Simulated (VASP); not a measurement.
# GaAs (F-43m) in VASP: further runs

GaAs is run at these levels: PBEsol; tasks: elastic constants.

Everything below comes from runs of VASP 6.6.1. Logs are shortened: lines on timing, memory, paths and dates and some standing lists are left out, and cuts for length are marked.

### Step 1. The cell of the first run

The structure is cubic, space group F-43m (No. 216). The conventional cell has a = 5.379 Å, b = 5.379 Å, c = 5.379 Å, α = 90.00°, β = 90.00°, γ = 90.00°. Ga (site symmetry -43m) has 4 As at 2.33 Å within 3.1 Å. Within 3.1 Å of As (site symmetry -43m) lie 4 Ga at 2.33 Å.

### Step 2. Elastic constants, PBEsol

INCAR

```
ALGO = Normal ; EDIFF = 1E-8
ENCUT = 600 ; GGA = PS
IBRION = 6 ; ISIF = 3
ISMEAR = 0 ; LASPH = T
LCHARG = F ; LREAL = F
LWAVE = F ; NELM = 80
NFREE = 2 ; NSW = 1
POTIM = 0.015 ; PREC = Accurate
SIGMA = 0.01
```

KPOINTS

```
k-points
0
Gamma
  8 8 8
```

POSCAR

```
GaAs
1.0
    0.0000000000      2.6893402374      2.6893402374
    2.6893402374      0.0000000000      2.6893402374
    2.6893402374      2.6893402374      0.0000000000
Ga As
1 1
Direct
    0.0000000000      0.0000000000      0.0000000000
    0.7500000000      0.7500000000      0.7500000000
```

Potentials or basis: VASP PAW PBE potentials, release 64 (Ga_d, As).

Run with:

```sh
> cat potpaw_PBE.64/Ga_d/POTCAR potpaw_PBE.64/As/POTCAR > POTCAR
> mpirun -np 1 vasp_std > vasp.out
```

OUTCAR:

```text
EDIFF = 1E-8
   ENCUT = 600
   GGA = PS
   IBRION = 6
   ISIF = 3
   ISMEAR = 0
   LASPH = T
   LREAL = F
   NELM = 80
   NFREE = 2
   NSW = 1
   POTIM = 0.015
   PREC = Accurate

 ion  position               nearest neighbor table
   1  0.000  0.000  0.000-   2 2.33   2 2.33   2 2.33   2 2.33
   2  0.750  0.750  0.750-   1 2.33   1 2.33   1 2.33   1 2.33

  LATTYP: Found a face centered cubic cell.
 ALAT       =     5.3786804748

  Lattice vectors:

 A1 = (   0.0000000000,   2.6893402374,   2.6893402374)
 A2 = (   2.6893402374,   0.0000000000,   2.6893402374)
 A3 = (   2.6893402374,   2.6893402374,   0.0000000000)

Analysis of symmetry for initial positions (statically):
=====================================================================
 Subroutine PRICEL returns:
 Original cell was already a primitive cell.

 Routine SETGRP: Setting up the symmetry group for a
 face centered cubic supercell.

 Subroutine GETGRP returns: Found 24 space group operations
 (whereof 24 operations were pure point group operations)
 out of a pool of 48 trial point group operations.

The static configuration has the point symmetry T_d .

Analysis of symmetry for dynamics (positions and initial velocities):
=====================================================================
 Subroutine PRICEL returns:
 Original cell was already a primitive cell.

 Routine SETGRP: Setting up the symmetry group for a
 face centered cubic supercell.

 Subroutine GETGRP returns: Found 24 space group operations
 (whereof 24 operations were pure point group operations)
 out of a pool of 48 trial point group operations.

The dynamic configuration has the point symmetry T_d .

 Subroutine INISYM returns: Found 24 space group operations
 (whereof 24 operations are pure point group operations),
 and found     1 'primitive' translations

[... 711 lines left out ...]
  band No.  band energies     occupation
      1      -9.9575      2.00000
      2      -9.7618      2.00000
      3      -9.7494      2.00000
      4      -9.6839      2.00000
      5      -9.6706      2.00000
      6      -5.8916      2.00000
      7      -1.9489      2.00000
      8       1.4740      2.00000
      9       2.9038      2.00000
     10       8.7475      0.00000
     11       9.3121      0.00000
     12      12.1729      0.00000
     13      13.5802      0.00000

 [... further k-points ...]
[... 5 lines left out ...]
  --------------------------------------------------------------------------------------
  -------------------------------------------------------------------------------------
  Total        3.7045162      3.7088981      3.7088981      0.0000000     -0.2113140      0.0000000
  in kB      152.5719980    152.7524702    152.7524702      0.0000000     -8.7030514      0.0000000
  external PRESSURE =     152.6923128 kB  Pullay stress =       0.0000000 kB
[... 17 lines left out ...]
  FREE ENERGIE OF THE ION-ELECTRON SYSTEM (eV)
  ---------------------------------------------------
  free  energy   TOTEN  =        -8.8170902184 eV

  energy  without entropy=       -8.8170902184  energy(sigma->0) =       -8.81709022

 INTERNAL STRAIN TENSORS FROM STRAINED CELLS
 ============================================

 INTERNAL STRAIN TENSOR FOR ION    1 for displacements in x,y,z  (eV/Angst):
          X           Y           Z          XY          YZ          ZX
  --------------------------------------------------------------------------------
  x    -0.00000    -0.00000    -0.00000     0.00000   -14.09119    -0.00000
  y    -0.00000    -0.00000    -0.00000    -0.00000     0.00000   -14.09148
  z    -0.00000    -0.00000     0.00000   -14.09061     0.00000    -0.00000

 INTERNAL STRAIN TENSORS FROM DISPLACED ATOMS
 ============================================

 INTERNAL STRAIN TENSOR FOR ION    1 for displacements in x,y,z  (eV/Angst):
          X           Y           Z          XY          YZ          ZX
  --------------------------------------------------------------------------------
  x     0.00000     0.00000     0.00000     0.00000   -14.09118     0.00000
  y     0.00000     0.00000     0.00000     0.00000     0.00000   -14.09118
  z     0.00000     0.00000     0.00000   -14.09118     0.00000     0.00000

 INTERNAL STRAIN TENSOR FOR ION    2 for displacements in x,y,z  (eV/Angst):
          X           Y           Z          XY          YZ          ZX
  --------------------------------------------------------------------------------
  x     0.00000     0.00000     0.00000     0.00000    14.08492     0.00000
  y     0.00000    -0.00000     0.00000     0.00000     0.00000    14.08492
  z     0.00000     0.00000     0.00000    14.08492     0.00000     0.00000

 Eigenvectors and eigenvalues of the dynamical matrix
 ----------------------------------------------------

   1 f  =    9.467024 THz    59.483069 2PiTHz  315.785945 cm-1    39.152450 meV
             X         Y         Z           dx          dy          dz
      0.000000  0.000000  0.000000     0.000000    0.719531    0.000000
      4.034010  4.034010  4.034010     0.000000   -0.694461    0.000000
[... 21 lines left out ...]
   6 f/i=    0.002343 THz     0.014719 2PiTHz    0.078139 cm-1     0.009688 meV
             X         Y         Z           dx          dy          dz
      0.000000  0.000000  0.000000     0.000000    0.000000   -0.694461
      4.034010  4.034010  4.034010     0.000000    0.000000   -0.719531

--------------------------------------------------------------------------------------------------------

 ELASTIC MODULI CONTR FROM IONIC RELAXATION (kBar)
 Direction    XX          YY          ZZ          XY          YZ          ZX
 --------------------------------------------------------------------------------
 XX          -0.0000      0.0000      0.0000      0.0000     -0.0000      0.0000
 YY           0.0000     -0.0000     -0.0000      0.0000      0.0000      0.0000
 ZZ           0.0000     -0.0000     -0.0000     -0.0000      0.0000      0.0000
 XY           0.0000      0.0000     -0.0000   -617.2055      0.0000      0.0000
 YZ          -0.0000      0.0000      0.0000      0.0000   -617.2055      0.0000
 ZX           0.0000      0.0000      0.0000      0.0000      0.0000   -617.2055
 --------------------------------------------------------------------------------

 TOTAL ELASTIC MODULI (kBar)
 Direction    XX          YY          ZZ          XY          YZ          ZX
 --------------------------------------------------------------------------------
 XX        1570.8350    988.5635    988.5635      0.0000     -0.0000      0.0000
 YY         988.5635   1570.8350    988.5635      0.0000      0.0000      0.0000
 ZZ         988.5635    988.5635   1570.8350     -0.0000      0.0000      0.0000
 XY           0.0000      0.0000     -0.0000    618.4066      0.0000      0.0000
 YZ          -0.0000      0.0000      0.0000      0.0000    618.4066      0.0000
 ZX           0.0000      0.0000      0.0000      0.0000      0.0000    618.4066
 --------------------------------------------------------------------------------
```

OSZICAR:

```text
N       E                     dE             d eps       ncg     rms          rms(c)
DAV:   1     0.854090343752E+02    0.85409E+02   -0.10137E+04   762   0.218E+03
DAV:   2    -0.241348923246E+01   -0.87823E+02   -0.84414E+02   809   0.348E+02
DAV:   3    -0.896865232873E+01   -0.65552E+01   -0.65075E+01   969   0.790E+01
[... 192 lines left out ...]
DAV:   3    -0.881709451955E+01    0.96441E-04   -0.19697E-04  2798   0.185E-01    0.225E-02
DAV:   4    -0.881709022401E+01    0.42955E-05   -0.31531E-05  3118   0.639E-02    0.482E-03
DAV:   5    -0.881709018710E+01    0.36915E-07   -0.41982E-06  2645   0.220E-02    0.845E-04
DAV:   6    -0.881709021677E+01   -0.29675E-07   -0.22315E-07  3100   0.507E-03    0.426E-04
DAV:   7    -0.881709021843E+01   -0.16589E-08   -0.94981E-09  1826   0.105E-03
  17 F= -.88170902E+01 E0= -.88170902E+01  d E =-.306284E-17
```

stdout:

```text
POSCAR found type information on POSCAR GaAs
 POSCAR found :  2 types and       2 ions
 scaLAPACK will be used
 -----------------------------------------------------------------------------
|                                                                             |
|                                                                             |
|     You enforced a specific xc type in the INCAR file but a different       |
|     I HOPE YOU KNOW WHAT YOU ARE DOING!                                     |
|                                                                             |
[... 33 lines left out ...]
 Finite differences progress:
 bond charge predicted
 Finite differences progress:
 bond charge predicted
 Finite differences progress:
 bond charge predicted
 Finite differences progress:
 bond charge predicted
 Finite differences progress:
 bond charge predicted
 Finite differences progress:
```

Run time: 10 min. Hardware: 1 thread of Intel Xeon Platinum 8488C (Sapphire Rapids), shared host; peak memory 0.32 GiB.

Results:

```yaml
Elastic_constants_C11_C12_C44: 172, 114, 62 GPa
Voigt_bulk_modulus: 134 GPa
Highest_phonon_frequency_at_Γ_LO-TO_splitting_left_out: 316 cm⁻¹
```

Phonon frequencies in cm⁻¹ (negative: imaginary):
| q point | frequencies |
| --- | --- |
| (0.000, 0.000, 0.000) | 0 0 0 316 316 316 |

Elastic tensor in Voigt notation (GPa, in the Cartesian axes of the cell as first typed):
```
172 114 114   0   0   0
114 172 114   0   0   0
114 114 172   0   0   0
  0   0   0  62   0   0
  0   0   0   0  62   0
  0   0   0   0   0  62
```

Clamped-ion elastic tensor (GPa):
```
172 114 114   0   0   0
114 172 114   0   0   0
114 114 172   0   0   0
  0   0   0 124   0   0
  0   0   0   0 124   0
  0   0   0   0   0 124
```

Note on the elastic constants: the cell is under a pressure of 15.3 GPa, the mean of the first three numbers on OUTCAR's first "in kB" line. That line isn't among those quoted here. By convention, VASP's IBRION = 6 tables give the curvature of the energy in logarithmic strain, while the moduli and stability follow from the slopes of stress against strain. In a stressed cell the two differ by the pressure in the nine constants of the upper-left block (C11, C12, …, C33). So 15.3 GPa was added to those nine, and the others, such as C44, are unchanged. That makes C11 172 GPa in place of 157, and the Voigt bulk modulus 134 GPa in place of 118. The table in the OUTCAR excerpt is as VASP printed it.

Caveat: the cell is under stress, which shifts elastic constants; the PAW data sets were made with another functional, which shifts forces and pressure a little.

### Step 3. Elastic constants, PBEsol

This run uses another cell than the first one, of 20.26 Å³/atom, 1.042 times its volume.

INCAR

```
SYSTEM = GaAs
  PREC = Accurate
  ENCUT = 600
  EDIFF = 1E-8
  ISMEAR = 0
  SIGMA = 0.01
  LREAL = .FALSE.
  LASPH = .TRUE.
  NELM = 80
  ALGO = Normal
  ISIF = 3
  LWAVE = .FALSE.
  LCHARG = .FALSE.
  GGA = PS
  IBRION = 6
  NFREE = 2
  POTIM = 0.015
  NSW = 1
```

KPOINTS

```
regular mesh
0
G
  8 8 8
  0 0 0
```

POSCAR

```
GaAs
1.0
    0.0000000000      2.7262406153      2.7262406153
    2.7262406153      0.0000000000      2.7262406153
    2.7262406153      2.7262406153      0.0000000000
Ga As
1 1
Direct
    0.0000000000      0.0000000000      0.0000000000
    0.7500000000      0.7500000000      0.7500000000
```

Potentials or basis: VASP PAW PBE potentials, release 64 (Ga_d, As).

Run with:

```sh
> cat potpaw_PBE.64/Ga_d/POTCAR potpaw_PBE.64/As/POTCAR > POTCAR
> mpirun -np 1 vasp_std > vasp.out
```

It took 8.1 min on 1 thread of Intel Xeon Platinum 8488C (Sapphire Rapids), shared host; peak memory 0.33 GiB.

It converged, with:

| Property | Result |
| --- | --- |
| Elastic constants C11, C12, C44 | 154, 94, 61 GPa |
| Voigt bulk modulus | 114 GPa |
| Highest phonon frequency at Γ, LO-TO splitting left out | 301 cm⁻¹ |

Phonon frequencies in cm⁻¹ (negative: imaginary):
```csv
q point,frequencies
"(0.000, 0.000, 0.000)",0 0 0 301 301 301
```

Elastic tensor in Voigt notation (GPa, in the Cartesian axes of the cell as first typed):
```
154  94  94   0   0   0
 94 154  94   0   0   0
 94  94 154   0   0   0
  0   0   0  61   0   0
  0   0   0   0  61   0
  0   0   0   0   0  61
```

Clamped-ion elastic tensor (GPa):
```
154  94  94   0   0   0
 94 154  94   0   0   0
 94  94 154   0   0   0
  0   0   0 109   0   0
  0   0   0   0 109   0
  0   0   0   0   0 109
```

Note on the elastic constants: here the cell is under a pressure of 10.2 GPa, so 10.2 GPa was added to the nine constants of the upper-left block (C11, C12, …, C33). That makes C11 154 GPa in place of 143, and the Voigt bulk modulus 114 GPa in place of 103.

Caveat: the cell is under stress, which shifts elastic constants; the PAW data sets were made with another functional, which shifts forces and pressure a little.

### Step 4. Elastic constants, PBEsol

This run uses another cell than the first one, of 20.84 Å³/atom, 1.072 times its volume.

INCAR

```
PREC = Accurate ; ENCUT = 600
EDIFF = 1E-8 ; ISMEAR = 0
SIGMA = 0.01 ; LREAL = F
LASPH = T ; NELM = 80
ALGO = Normal ; ISIF = 3
LWAVE = F ; LCHARG = F
GGA = PS ; IBRION = 6
NFREE = 2 ; POTIM = 0.015
NSW = 1
```

KPOINTS

```
Automatic mesh
0
Gamma
  8 8 8
```

POSCAR

```
GaAs
1.0
    0.0000000000      2.7520923877      2.7520923877
    2.7520923877      0.0000000000      2.7520923877
    2.7520923877      2.7520923877      0.0000000000
Ga As
1 1
Direct
    0.0000000000      0.0000000000      0.0000000000
    0.7500000000      0.7500000000      0.7500000000
```

Run with:

```sh
> cat potpaw_PBE.64/Ga_d/POTCAR potpaw_PBE.64/As/POTCAR > POTCAR
> mpirun -np 1 vasp_std > vasp.out
```

It took 8.3 min on 1 thread of Intel Xeon Platinum 8488C (Sapphire Rapids), shared host; peak memory 0.33 GiB.

Results (log left out):

```yaml
Elastic_constants_C11_C12_C44: 141, 81, 60 GPa
Voigt_bulk_modulus: 101 GPa
Highest_phonon_frequency_at_Γ_LO-TO_splitting_left_out: 291 cm⁻¹
```

Phonon frequencies in cm⁻¹ (negative: imaginary):
```
              q point        frequencies
(0.000, 0.000, 0.000)  0 0 0 291 291 291
```

Elastic tensor in Voigt notation (GPa, in the Cartesian axes of the cell as first typed):
```
141  81  81   0   0   0
 81 141  81   0   0   0
 81  81 141   0   0   0
  0   0   0  60   0   0
  0   0   0   0  60   0
  0   0   0   0   0  60
```

Clamped-ion elastic tensor (GPa):
```
141  81  81   0   0   0
 81 141  81   0   0   0
 81  81 141   0   0   0
  0   0   0  99   0   0
  0   0   0   0  99   0
  0   0   0   0   0  99
```

Note on the elastic constants: here the cell is under a pressure of 7.2 GPa, so 7.2 GPa was added to the nine constants of the upper-left block (C11, C12, …, C33). That makes C11 141 GPa in place of 134, and the Voigt bulk modulus 101 GPa in place of 94.

Caveat: the cell is under stress, which shifts elastic constants; the PAW data sets were made with another functional, which shifts forces and pressure a little.

(Part 1 of 2 ends here.)
